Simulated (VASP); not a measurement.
# TaN (Fm-3m) in VASP: a series of runs

The runs below take TaN through single point, with PBE.

Everything below comes from runs of VASP 6.6.1. Logs are shortened: lines on timing, memory, paths and dates and some standing lists are left out, and cuts for length are marked.

### Step 1. The cell of the first run

It takes space group Fm-3m (No. 225, cubic). Conventional cell: a = 4.054 Å, b = 4.054 Å, c = 4.054 Å, α = 90.00°, β = 90.00°, γ = 90.00°. Within 2.7 Å of Ta (site symmetry m-3m) lie 6 N at 2.03 Å. N (site symmetry m-3m) has 6 Ta at 2.03 Å within 2.7 Å.

### Step 2. Single point, PBE (W replaced by Ta, lengths x 1.021, strained)

The input, INCAR:

```
SYSTEM = TaN
ALGO = Normal
EDIFF = 1E-6
ENCUT = 600
GGA = PE
GGA_COMPAT = .False.
ISIF = 2
ISMEAR = 0
LASPH = .True.
LCHARG = .False.
LREAL = .False.
LWAVE = .False.
NBANDS = 15
NELM = 120
PREC = Accurate
SIGMA = 0.1
```

The input, KPOINTS:

```
k-points
0
Gamma
  8 8 8
  0 0 0
```

The input, POSCAR:

```
TaN
1.0
    0.0000000000      2.0271802429      2.0271802429
    2.0271802429      0.0000000000      2.0271802429
    2.0271802429      2.0271802429      0.0000000000
Ta N
1 1
Direct
    0.0000000000      0.0000000000      0.0000000000
    0.5000000000      0.5000000000      0.5000000000
```

Potentials or basis: VASP PAW PBE potentials, release 64 (Ta_pv, N).

Launch:

```bash
cat potpaw_PBE.64/Ta_pv/POTCAR potpaw_PBE.64/N/POTCAR > POTCAR
mpirun -np 1 vasp_std > vasp.out
```

OUTCAR:

```text
SYSTEM = TaN
   EDIFF = 1E-6
   ENCUT = 600
   GGA = PE
   ISIF = 2
   ISMEAR = 0
   LASPH = .True.
   LREAL = .False.
   NELM = 120
   PREC = Accurate

 ion  position               nearest neighbor table
   1  0.000  0.000  0.000-   2 2.03   2 2.03   2 2.03   2 2.03   2 2.03   2 2.03
   2  0.500  0.500  0.500-   1 2.03   1 2.03   1 2.03   1 2.03   1 2.03   1 2.03

  LATTYP: Found a face centered cubic cell.
 ALAT       =     4.0543604858

  Lattice vectors:

 A1 = (   0.0000000000,   2.0271802429,   2.0271802429)
 A2 = (   2.0271802429,   0.0000000000,   2.0271802429)
 A3 = (   2.0271802429,   2.0271802429,   0.0000000000)

Analysis of symmetry for initial positions (statically):
=====================================================================
 Subroutine PRICEL returns:
 Original cell was already a primitive cell.

 Routine SETGRP: Setting up the symmetry group for a
 face centered cubic supercell.

 Subroutine GETGRP returns: Found 48 space group operations
 (whereof 48 operations were pure point group operations)
 out of a pool of 48 trial point group operations.

The static configuration has the point symmetry O_h .

Analysis of symmetry for dynamics (positions and initial velocities):
=====================================================================
 Subroutine PRICEL returns:
 Original cell was already a primitive cell.

 Routine SETGRP: Setting up the symmetry group for a
 face centered cubic supercell.

 Subroutine GETGRP returns: Found 48 space group operations
 (whereof 48 operations were pure point group operations)
 out of a pool of 48 trial point group operations.

The dynamic configuration has the point symmetry O_h .

 Subroutine INISYM returns: Found 48 space group operations
 (whereof 48 operations are pure point group operations),
 and found     1 'primitive' translations

----------------------------------------------------------------------------------------

                                     Primitive cell

  volume of cell :      16.6612

  direct lattice vectors                    reciprocal lattice vectors
     0.000000000  2.027180243  2.027180243    -0.246648023  0.246648023  0.246648023
     2.027180243  0.000000000  2.027180243     0.246648023 -0.246648023  0.246648023
     2.027180243  2.027180243  0.000000000     0.246648023  0.246648023 -0.246648023

  length of vectors
     2.866865793  2.866865793  2.866865793     0.427206908  0.427206908  0.427206908

  position of ions in fractional coordinates (direct lattice)
     0.000000000  0.000000000  0.000000000
     0.500000000  0.500000000  0.500000000

  ion indices of the primitive-cell ions
   primitive index   ion index
                 1           1
                 2           2

----------------------------------------------------------------------------------------

 KPOINTS: k-points

Automatic generation of k-mesh.
 Grid dimensions read from file:
 generate k-points for:    8    8    8

 Generating k-lattice:

  Cartesian coordinates                     Fractional coordinates (reciprocal lattice)
    -0.030831003  0.030831003  0.030831003     0.125000000  0.000000000  0.000000000
     0.030831003 -0.030831003  0.030831003     0.000000000  0.125000000  0.000000000
     0.030831003  0.030831003 -0.030831003     0.000000000  0.000000000  0.125000000

  Length of vectors
     0.053400864  0.053400864  0.053400864

  Shift w.r.t. Gamma in fractional coordinates (k-lattice)
     0.000000000  0.000000000  0.000000000

 Subroutine IBZKPT returns following result:
 ===========================================

 Found     29 irreducible k-points:

 Following reciprocal coordinates:
            Coordinates               Weight
  0.000000  0.000000  0.000000      1.000000
  0.125000  0.000000  0.000000      8.000000
  0.250000  0.000000  0.000000      8.000000
  0.375000  0.000000  0.000000      8.000000
  0.500000  0.000000  0.000000      4.000000
  0.125000  0.125000  0.000000      6.000000
[... 16 lines left out ...]
  0.500000  0.250000  0.125000     48.000000
 -0.375000  0.250000  0.125000     24.000000
 [... further k-points ...]
   k-points           NKPTS =     29   k-points in BZ     NKDIM =     29   number of bands    NBANDS=     15
   number of dos      NEDOS =    301   number of ions     NIONS =      2
   total plane-waves  NPLWV =  13824
   dimension x,y,z NGX =    24 NGY =   24 NGZ =   24
   dimension x,y,z NGXF=    48 NGYF=   48 NGZF=   48
   ions per type =               1   1
   NGX,Y,Z   is equivalent  to a cutoff of  13.92, 13.92, 13.92 a.u.
   NGXF,Y,Z  is equivalent  to a cutoff of  27.83, 27.83, 27.83 a.u.
 SYSTEM =  TaN
   PREC   = accura    normal or accurate (medium, high low for compatibility)
   ISTART =      0    job   : 0-new  1-cont  2-samecut
   ICHARG =      2    charge: 1-file 2-atom 10-const
   ISPIN  =      1    spin polarized calculation?
   LNONCOLLINEAR =      F non collinear calculations
   LSORBIT =      F    spin-orbit coupling
   LASPH  =      T    aspherical Exc in radial PAW
   ENCUT  =  600.0 eV  44.10 Ry    6.64 a.u.   5.73  5.73  5.73*2*pi/ulx,y,z
   NELM   =    120;   NELMIN=  2; NELMDL= -5     # of ELM steps
   EDIFF  = 0.1E-05   stopping-criterion for ELM
   LREAL  =      F    real-space projection
   EDIFFG = 0.1E-04   stopping-criterion for IOM
   NSW    =      0    number of steps for IOM
   IBRION =     -1    ionic relax: 0-MD 1-quasi-New 2-CG
   NFREE  =      0    steps in history (QN), initial steepest desc. (CG)
   ISIF   =      2    stress and relaxation
   ISYM   =      2    0-nonsym 1-usesym 2-fastsym
   POTIM  = 0.5000    time-step for ionic-motion
   TEBEG  =    0.0;   TEEND  =   0.0 temperature during run
   PSTRESS=    0.0 pullay stress
   NELECT =      16.0000    total number of electrons
   NUPDOWN=      -1.0000    fix difference up-down
   EMIN   =  10.00;   EMAX   =-10.00  energy-range for DOS
   EFERMI =   0.00;   METHOD = LEGACY
   ISMEAR =     0;   SIGMA  =   0.10  broadening in eV -4-tet -1-fermi 0-gaus
   EFERMI_NEDOS =   21; number of points for ismear=-14 and -15
   IALGO  =     38    algorithm
   IMIX   =      4    mixing-type and parameters
     AMIX     =   0.40;   BMIX     =  1.00
     AMIX_MAG =   1.60;   BMIX_MAG =  1.00
  volume/ion in A,a.u.               =       8.33        56.22
  Fermi-wavevector in a.u.,A,eV,Ry     =   1.615149  3.052188 35.493582  2.608705
  Thomas-Fermi vector in A             =   2.709943
   LORBIT       =      0    0 simple, 1 ext, 2 COOP (PROOUT), +10 PAW based schemes
   GGA     = PE    functional components
   LHFCALC =     F    Hartree Fock is set to
   AEXX    =    0.0000 exact exchange contribution
   IVDW    =     0    specifies the selected vdW correction
   LEPSILON=     F    determine dielectric tensor
   LRPA    =     F    only Hartree local field effects (RPA)
 non-spin polarized calculation
 Gauss-broadening in eV      SIGMA  =   0.10
  energy-cutoff  :      600.00
  volume of cell :       16.66
 maximum number of plane-waves:       568
   NGX = 11   NGY = 11   NGZ = 11

 number of electron      16.0000000 magnetization

 Free energy of the ion-electron system (eV)
  ---------------------------------------------------
  ext. energy  EPLUGINS =         0.00000000
  ---------------------------------------------------
  free energy    TOTEN  =       -19.93901495 eV

  energy without entropy =      -19.93678984  energy(sigma->0) =      -19.93790240

 E-fermi :  12.5561     XC(G=0): -14.8388

 val. band max:       12.4901011925   @ k =  -0.1250   0.1250   0.0000
 cond. band min:      12.6334607608   @ k =   0.0000   0.0000   0.0000
 fundamental gap:      0.1433595683
 Fermi energy:        12.5560649466

 k-point     1 :       0.0000    0.0000    0.0000
  band No.  band energies     occupation
      1     -22.7598      2.00000
      2     -22.7598      2.00000
      3     -22.7598      2.00000
      4      -8.3674      2.00000
      5       8.0071      2.00000
      6       8.0071      2.00000
      7       8.0071      2.00000
      8       9.6123      2.00000
      9       9.6123      2.00000
     10       9.6123      2.00000
     11      12.6335      0.27372
     12      12.6335      0.27372
     13      16.4762      0.00000
     14      21.9873      0.00000
     15      25.4817      0.00000

 k-point     2 :       0.1250    0.0000    0.0000
  band No.  band energies     occupation
      1     -23.1076      2.00000
      2     -22.7852      2.00000
      3     -22.7852      2.00000
      4      -7.7536      2.00000
      5       6.1540      2.00000
      6       6.5510      2.00000
      7       6.5510      2.00000
      8      10.3296      2.00000
      9      10.3296      2.00000
     10      10.4788      2.00000
     11      14.5084      0.00000
     12      14.5084      0.00000
     13      17.4585      0.00000
     14      23.5268      0.00000
     15      25.4811      0.00000

 k-point     3 :       0.2500    0.0000    0.0000
  band No.  band energies     occupation
      1     -23.8672      2.00000
      2     -22.8457      2.00000
      3     -22.8457      2.00000
      4      -6.2508      2.00000
      5       3.4907      2.00000
      6       4.6638      2.00000
      7       4.6638      2.00000
      8      11.5618      2.00000
      9      11.9549      2.00000
     10      11.9549      2.00000
     11      17.9313      0.00000
     12      17.9313      0.00000
     13      19.2113      0.00000
     14      25.4763      0.00000
     15      26.8343      0.00000

 k-point     4 :       0.3750    0.0000    0.0000
  band No.  band energies     occupation
      1     -24.5413      2.00000
      2     -22.9050      2.00000
      3     -22.9050      2.00000
      4      -4.5188      2.00000
      5       1.1805      2.00000
      6       3.4142      2.00000
      7       3.4142      2.00000
      8      13.3831      0.00000
      9      14.0797      0.00000
     10      14.0797      0.00000
     11      19.1492      0.00000
     12      21.2657      0.00000
     13      21.2657      0.00000
     14      25.4655      0.00000
     15      28.0709      0.00000
[... 307 lines left out ...]
 k-point    22 :       0.3750    0.2500    0.1250
  band No.  band energies     occupation
      1     -23.9935      2.00000
      2     -23.2283      2.00000
      3     -22.9534      2.00000
      4      -5.8358      2.00000
      5       2.3814      2.00000
      6       4.7513      2.00000
      7       5.3088      2.00000
      8       9.5636      2.00000
      9      14.2396      0.00000
     10      14.9371      0.00000
     11      15.9062      0.00000
     12      18.9305      0.00000
     13      22.4930      0.00000
     14      25.4729      0.00000
     15      28.8070      0.00000

 k-point    23 :       0.5000    0.2500    0.1250
  band No.  band energies     occupation
      1     -24.3417      2.00000
      2     -23.4167      2.00000
      3     -23.0517      2.00000
      4      -5.1676      2.00000
      5       1.8975      2.00000
      6       3.9285      2.00000
      7       4.6795      2.00000
      8      10.9544      2.00000
      9      15.2776      0.00000
     10      15.5427      0.00000
     11      18.0091      0.00000
     12      20.9142      0.00000
     13      23.3936      0.00000
     14      25.4482      0.00000
     15      26.7323      0.00000

 k-point    24 :      -0.3750    0.2500    0.1250
  band No.  band energies     occupation
      1     -24.4888      2.00000
      2     -23.4649      2.00000
      3     -23.1126      2.00000
      4      -4.9126      2.00000
      5       1.6462      2.00000
      6       3.9470      2.00000
      7       4.2582      2.00000
      8      12.7798      0.00156
      9      13.4283      0.00000
     10      16.2731      0.00000
     11      20.1105      0.00000
     12      21.4561      0.00000
     13      23.2871      0.00000
     14      25.4391      0.00000
     15      26.4241      0.00000

 [... further k-points ...]
[... 5 lines left out ...]
  --------------------------------------------------------------------------------------
  -------------------------------------------------------------------------------------
  Total       15.8434726     15.8434726     15.8434726     -0.0000000      0.0000000      0.0000000
  in kB     1523.5400287   1523.5400287   1523.5400287     -0.0000000      0.0000000      0.0000000
  external PRESSURE =    1523.5400287 kB  Pullay stress =       0.0000000 kB

 VOLUME and BASIS-vectors are now :
 -----------------------------------------------------------------------------
  energy-cutoff  :      600.00
  volume of cell :       16.66
      direct lattice vectors                 reciprocal lattice vectors
     0.000000000  2.027180243  2.027180243    -0.246648023  0.246648023  0.246648023
     2.027180243  0.000000000  2.027180243     0.246648023 -0.246648023  0.246648023
     2.027180243  2.027180243  0.000000000     0.246648023  0.246648023 -0.246648023

 POSITION                                       TOTAL-FORCE (eV/Angst)
 -----------------------------------------------------------------------------------
      0.00000      0.00000      0.00000         0.000000      0.000000      0.000000
      2.02718      2.02718      2.02718        -0.000000     -0.000000     -0.000000
 -----------------------------------------------------------------------------------
    total drift:                                0.000000     -0.000000     -0.000000

  FREE ENERGIE OF THE ION-ELECTRON SYSTEM (eV)
  ---------------------------------------------------
  free  energy   TOTEN  =       -19.9390149538 eV

  energy  without entropy=      -19.9367898434  energy(sigma->0) =      -19.93790240
```

Run time: 9.6 s. Hardware: 1 thread of AMD EPYC 7R43 (Zen 3), shared host; peak memory 0.11 GiB.

What came out:

```
Free energy            : -19.9390 eV
Pressure               : 152.4 GPa
Band gap on the k mesh : zero (bands 8 and 9 overlap by 5.67 eV)
```

Levels at points of the mesh, in eV from the Fermi level:
```tsv
k point	band 4	band 5	band 6	band 7	band 8	band 9	band 10	band 11	band 12	band 13
(0.00, 0.00, 0.00)	-20.92	-4.55	-4.55	-4.55	-2.94	-2.94	-2.94	0.08	0.08	3.92
(0.50, 0.00, 0.00)	-16.08	-12.54	-9.57	-9.57	2.73	2.73	2.86	4.69	10.49	10.49
(0.50, 0.50, 0.00)	-19.79	-7.42	-6.82	-5.10	-5.10	2.99	5.11	5.11	7.60	10.07
```

Caveat: the cell differs from its parent crystal (W replaced by Ta, lengths x 1.021, strained); the cell stands under pressure; spin-orbit coupling is left out, which moves the levels of the heavy elements.

### Step 3. Single point, PBE (W replaced by Ta, lengths x 1.021, strained)

The input, INCAR:

```
SYSTEM = TaN
  ALGO = Normal
  EDIFF = 1E-6
  ENCUT = 600
  GGA = PE
  GGA_COMPAT = .False.
  ISIF = 2
  ISMEAR = 0
  LASPH = .True.
  LCHARG = .False.
  LREAL = .False.
  LWAVE = .False.
  NBANDS = 15
  NELM = 120
  PREC = Accurate
  SIGMA = 0.1
```

The input, KPOINTS:

```
k-points
0
Gamma
  18 18 18
  0 0 0
```

POSCAR is that of step 2.

Potentials or basis: VASP PAW PBE potentials, release 64 (Ta_pv, N).

Launch:

```bash
cat potpaw_PBE.64/Ta_pv/POTCAR potpaw_PBE.64/N/POTCAR > POTCAR
mpirun -np 1 vasp_std > vasp.out
```

Run time: 54 s. Hardware: 1 thread of AMD EPYC 7R43 (Zen 3), shared host; peak memory 0.16 GiB.

It converged, with:

| Quantity | Value |
| --- | --- |
| Free energy | -19.9735 eV |
| Pressure | 152.0 GPa |
| Band gap on the k mesh | zero (bands 8 and 9 overlap by 5.67 eV) |

Levels at points of the mesh, in eV from the Fermi level:
| k point | band 4 | band 5 | band 6 | band 7 | band 8 | band 9 | band 10 | band 11 | band 12 | band 13 |
| --- | --- | --- | --- | --- | --- | --- | --- | --- | --- | --- |
| (0.00, 0.00, 0.00) | -20.90 | -4.53 | -4.53 | -4.53 | -2.92 | -2.92 | -2.92 | 0.10 | 0.10 | 3.94 |
| (0.50, 0.00, 0.00) | -16.06 | -12.52 | -9.55 | -9.55 | 2.76 | 2.76 | 2.88 | 4.72 | 10.51 | 10.51 |
| (0.50, 0.50, 0.00) | -19.77 | -7.40 | -6.80 | -5.08 | -5.08 | 3.01 | 5.14 | 5.14 | 7.62 | 10.10 |

Caveat: the cell differs from its parent crystal (W replaced by Ta, lengths x 1.021, strained); the cell stands under pressure; spin-orbit coupling is left out, which moves the levels of the heavy elements.
